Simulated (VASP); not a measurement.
# Cu (Fm-3m) in VASP: a series of runs, part 3 of 3

VASP 6.6.1.

**6. Relaxation of cell and atoms, PBE**

This run uses another cell than the first one, of 11.93 Å³/atom.

Contents of INCAR:

```
ALGO     = Normal         # electronic algorithm
EDIFF    = 1E-7           # SCF threshold, eV
EDIFFG   = -0.002         # ionic threshold
ENCUT    = 600            # plane-wave cutoff, eV
GGA      = PE             # functional
GGA_COMPAT= F            
IBRION   = 2              # ionic algorithm
ISIF     = 3              # what is computed and relaxed
ISMEAR   = 0              # smearing method
LASPH    = T              # aspherical terms in the spheres
LCHARG   = F              # write CHGCAR
LREAL    = F              # projectors in reciprocal space
LWAVE    = F              # write WAVECAR
NELM     = 120            # most SCF steps
NELMIN   = 4            
NSW      = 100            # ionic steps
PREC     = Accurate       # precision mode
SIGMA    = 0.1            # smearing width, eV
```

Contents of KPOINTS:

```
k-points
0
Gamma
  20 20 20
```

Contents of POSCAR:

```
Cu
1.0
    0.0000000000      1.8135739171      1.8135739171
    1.8135739171      0.0000000000      1.8135739171
    1.8135739171      1.8135739171      0.0000000000
Cu
1
Direct
    0.0000000000      0.0000000000      0.0000000000
```

Potentials or basis: VASP PAW PBE potentials, release 64 (Cu).

The run is started by

```sh
> cat potpaw_PBE.64/Cu/POTCAR > POTCAR
> mpirun -np 1 vasp_std > vasp.out
```

OUTCAR:

```text
EDIFF = 1E-7
   EDIFFG = -0.002
   ENCUT = 600
   GGA = PE
   IBRION = 2
   ISIF = 3
   ISMEAR = 0
   LASPH = T
   LREAL = F
   NELM = 120
   NELMIN = 4
   NSW = 100
   PREC = Accurate

 ion  position               nearest neighbor table
   1  0.000  0.000  0.000-

  LATTYP: Found a face centered cubic cell.
 ALAT       =     3.6271478342

  Lattice vectors:

 A1 = (   0.0000000000,   1.8135739171,   1.8135739171)
 A2 = (   1.8135739171,   0.0000000000,   1.8135739171)
 A3 = (   1.8135739171,   1.8135739171,   0.0000000000)

Analysis of symmetry for initial positions (statically):
=====================================================================
 Subroutine PRICEL returns:
 Original cell was already a primitive cell.

 Routine SETGRP: Setting up the symmetry group for a
 face centered cubic supercell.

 Subroutine GETGRP returns: Found 48 space group operations
 (whereof 48 operations were pure point group operations)
 out of a pool of 48 trial point group operations.

The static configuration has the point symmetry O_h .

Analysis of symmetry for dynamics (positions and initial velocities):
=====================================================================
 Subroutine PRICEL returns:
 Original cell was already a primitive cell.

 Routine SETGRP: Setting up the symmetry group for a
 face centered cubic supercell.

 Subroutine GETGRP returns: Found 48 space group operations
 (whereof 48 operations were pure point group operations)
 out of a pool of 48 trial point group operations.

The dynamic configuration has the point symmetry O_h .

 Subroutine INISYM returns: Found 48 space group operations
 (whereof 48 operations are pure point group operations),
 and found     1 'primitive' translations

----------------------------------------------------------------------------------------

                                     Primitive cell

  volume of cell :      11.9299

  direct lattice vectors                    reciprocal lattice vectors
     0.000000000  1.813573917  1.813573917    -0.275698716  0.275698716  0.275698716
     1.813573917  0.000000000  1.813573917     0.275698716 -0.275698716  0.275698716
     1.813573917  1.813573917  0.000000000     0.275698716  0.275698716 -0.275698716

  length of vectors
     2.564780830  2.564780830  2.564780830     0.477524183  0.477524183  0.477524183

  position of ions in fractional coordinates (direct lattice)
     0.000000000  0.000000000  0.000000000

  ion indices of the primitive-cell ions
   primitive index   ion index
                 1           1

----------------------------------------------------------------------------------------

 KPOINTS: k-points

Automatic generation of k-mesh.
 Grid dimensions read from file:
 generate k-points for:   20   20   20

 Generating k-lattice:

  Cartesian coordinates                     Fractional coordinates (reciprocal lattice)
    -0.013784936  0.013784936  0.013784936     0.050000000  0.000000000  0.000000000
     0.013784936 -0.013784936  0.013784936     0.000000000  0.050000000  0.000000000
     0.013784936  0.013784936 -0.013784936     0.000000000  0.000000000  0.050000000

  Length of vectors
[... 42 lines left out ...]
   ions per type =               1
   NGX,Y,Z   is equivalent  to a cutoff of  12.96, 12.96, 12.96 a.u.
   NGXF,Y,Z  is equivalent  to a cutoff of  25.93, 25.93, 25.93 a.u.
 SYSTEM =  unknown system
   PREC   = accura    normal or accurate (medium, high low for compatibility)
   ISTART =      0    job   : 0-new  1-cont  2-samecut
   ICHARG =      2    charge: 1-file 2-atom 10-const
   ISPIN  =      1    spin polarized calculation?
   LNONCOLLINEAR =      F non collinear calculations
   LSORBIT =      F    spin-orbit coupling
   LASPH  =      T    aspherical Exc in radial PAW
   ENCUT  =  600.0 eV  44.10 Ry    6.64 a.u.   5.12  5.12  5.12*2*pi/ulx,y,z
   NELM   =    120;   NELMIN=  4; NELMDL= -5     # of ELM steps
   EDIFF  = 0.1E-06   stopping-criterion for ELM
   LREAL  =      F    real-space projection
   EDIFFG = -.2E-02   stopping-criterion for IOM
   NSW    =    100    number of steps for IOM
   IBRION =      2    ionic relax: 0-MD 1-quasi-New 2-CG
   NFREE  =      1    steps in history (QN), initial steepest desc. (CG)
   ISIF   =      3    stress and relaxation
   ISYM   =      2    0-nonsym 1-usesym 2-fastsym
   POTIM  = 0.5000    time-step for ionic-motion
   TEBEG  =    0.0;   TEEND  =   0.0 temperature during run
   PSTRESS=    0.0 pullay stress
   NELECT =      11.0000    total number of electrons
   NUPDOWN=      -1.0000    fix difference up-down
   EMIN   =  10.00;   EMAX   =-10.00  energy-range for DOS
   EFERMI =   0.00;   METHOD = LEGACY
   ISMEAR =     0;   SIGMA  =   0.10  broadening in eV -4-tet -1-fermi 0-gaus
   EFERMI_NEDOS =   21; number of points for ismear=-14 and -15
   IALGO  =     38    algorithm
   IMIX   =      4    mixing-type and parameters
     AMIX     =   0.40;   BMIX     =  1.00
     AMIX_MAG =   1.60;   BMIX_MAG =  1.00
  volume/ion in A,a.u.               =      11.93        80.51
  Fermi-wavevector in a.u.,A,eV,Ry     =   1.593409  3.011105 34.544521  2.538951
  Thomas-Fermi vector in A             =   2.691643
   LORBIT       =      0    0 simple, 1 ext, 2 COOP (PROOUT), +10 PAW based schemes
   GGA     = PE    functional components
   LHFCALC =     F    Hartree Fock is set to
   AEXX    =    0.0000 exact exchange contribution
   IVDW    =     0    specifies the selected vdW correction
   LEPSILON=     F    determine dielectric tensor
   LRPA    =     F    only Hartree local field effects (RPA)
 conjugate gradient relaxation of ions
 non-spin polarized calculation
 Gauss-broadening in eV      SIGMA  =   0.10
  energy-cutoff  :      600.00
  volume of cell :       11.93
 maximum number of plane-waves:       415
   NGX = 11   NGY = 11   NGZ = 11

--------------------------------------- Ionic step        1  -------------------------------------------

 number of electron      10.9999998 magnetization

 Free energy of the ion-electron system (eV)
  ---------------------------------------------------
  ext. energy  EPLUGINS =         0.00000000
  ---------------------------------------------------
  free energy    TOTEN  =        -3.72930046 eV

  energy without entropy =       -3.72797030  energy(sigma->0) =       -3.72863538

------------------------ aborting loop because EDIFF is reached ----------------------------------------

  FORCE on cell =-STRESS in cart. coord.  units (eV):
  Direction    XX          YY          ZZ          XY          YZ          ZX
  --------------------------------------------------------------------------------------
  -------------------------------------------------------------------------------------
  Total        0.0671467      0.0671467      0.0671467      0.0000000     -0.0000000      0.0000000
  in kB        9.0177764      9.0177764      9.0177764      0.0000000     -0.0000000      0.0000000
  external PRESSURE =       9.0177764 kB  Pullay stress =       0.0000000 kB
[... 57 lines left out ...]
--------------------------------------- Ionic step        3  -------------------------------------------

 number of electron      10.9999996 magnetization

 Free energy of the ion-electron system (eV)
  ---------------------------------------------------
  ext. energy  EPLUGINS =         0.00000000
  ---------------------------------------------------
  free energy    TOTEN  =        -3.72951009 eV

  energy without entropy =       -3.72817017  energy(sigma->0) =       -3.72884013

 E-fermi :   7.3576     XC(G=0): -12.6308

 val. band max:        7.3371352702   @ k =   0.5000   0.2500   0.1000
 cond. band min:       7.4024949243   @ k =   0.5000   0.3500   0.1500
 fundamental gap:      0.0653596541
 Fermi energy:         7.3576272870

 k-point     1 :       0.0000    0.0000    0.0000
  band No.  band energies     occupation
      1      -1.8430      2.00000
      2       4.4085      2.00000
      3       4.4085      2.00000
      4       4.4085      2.00000
      5       5.2098      2.00000
      6       5.2098      2.00000
      7      29.8464      0.00000
      8      32.3641      0.00000
      9      32.3641      0.00000
[... 265 lines left out ...]
 k-point    24 :      -0.3500    0.0500    0.0000
  band No.  band energies     occupation
      1       1.9376      2.00000
      2       4.4345      2.00000
      3       4.4732      2.00000
      4       4.6101      2.00000
      5       5.5179      2.00000
      6       5.7952      2.00000
      7      14.5691      0.00000
      8      26.9888      0.00000
      9      29.3887      0.00000

 [... further k-points ...]

------------------------ aborting loop because EDIFF is reached ----------------------------------------

  FORCE on cell =-STRESS in cart. coord.  units (eV):
  Direction    XX          YY          ZZ          XY          YZ          ZX
  --------------------------------------------------------------------------------------
  -------------------------------------------------------------------------------------
  Total        0.0017452      0.0017452      0.0017452      0.0000000     -0.0000000      0.0000000
  in kB        0.2329022      0.2329022      0.2329022      0.0000000     -0.0000000      0.0000000
  external PRESSURE =       0.2329022 kB  Pullay stress =       0.0000000 kB
[... 16 lines left out ...]
  FREE ENERGIE OF THE ION-ELECTRON SYSTEM (eV)
  ---------------------------------------------------
  free  energy   TOTEN  =        -3.7295100941 eV

  energy  without entropy=       -3.7281701670  energy(sigma->0) =       -3.72884013

 reached required accuracy - stopping structural energy minimisation
```

It took 84 s on 1 thread of Intel Xeon 8259CL, shared host; peak memory 0.16 GiB.

What came out:

```yaml
Free_energy: -3.7295 eV
Relaxed_volume: 12.01 Å³/atom
Relaxed_cell: a = 2.570 Å, b = 2.570 Å, c = 2.570 Å, α = 60.00°, β = 60.00°, γ = 60.00°
Space_group_after_relaxing_to_0.1_Å: Fm-3m (No. 225)
Energy_gained_by_relaxing: 0.2 meV/atom
Ionic_steps: 3
Pressure_after_relaxing: 0.0 GPa
Band_gap_on_the_k_mesh: zero (an odd number of electrons rules out a gap without spin polarisation)
```

The path:
| step | energy change (eV) | largest force (eV/Å) | pressure (GPa) | volume (Å³) |
| --- | --- | --- | --- | --- |
| 1 | 0.0000 | 0.0000 | 0.90 | 11.93 |
| 2 | -0.0002 | 0.0000 | -0.44 | 12.05 |
| 3 | -0.0002 | 0.0000 | 0.02 | 12.01 |

Final structure:
```xyz
1
Lattice="0.0000 1.8174 1.8174 1.8174 0.0000 1.8174 1.8174 1.8174 0.0000" Properties=species:S:1:pos:R:3 pbc="T T T"
Cu    0.0000    0.0000    0.0000
```

**7. Overview**

```tsv
task	cell	k mesh	gap on the mesh (eV)	pressure (GPa)	relaxed volume (Å³/atom)
single point	a = 2.524 Å, angles 60.0°, 1 atom	8 × 8 × 8	none	9.5	-
single point	a = 2.565 Å, angles 60.0°, 1 atom	10 × 10 × 10	none	1.2	-
relaxation of cell and atoms	relaxed from a = 2.524 Å, angles 60.0°, 1 atom	10 × 10 × 10	none	0.0	12.02
single point	a = 2.566 Å, angles 60.0°, 1 atom	20 × 20 × 20	none	0.7	-
relaxation of cell and atoms	relaxed from a = 2.565 Å, angles 60.0°, 1 atom	20 × 20 × 20	none	0.0	12.01
```

Alike in all rows: level PBE; potentials or basis VASP PAW PBE potentials, release 64 (Cu); no spin polarisation; cutoff (eV) 600; smearing gaussian 0.1 eV.

Caveats: some runs use coarse meshes.

Absolute energies hang on the potentials; compare differences alone.

The gap in the log of VASP goes by the Fermi energy; the results here count the filled bands.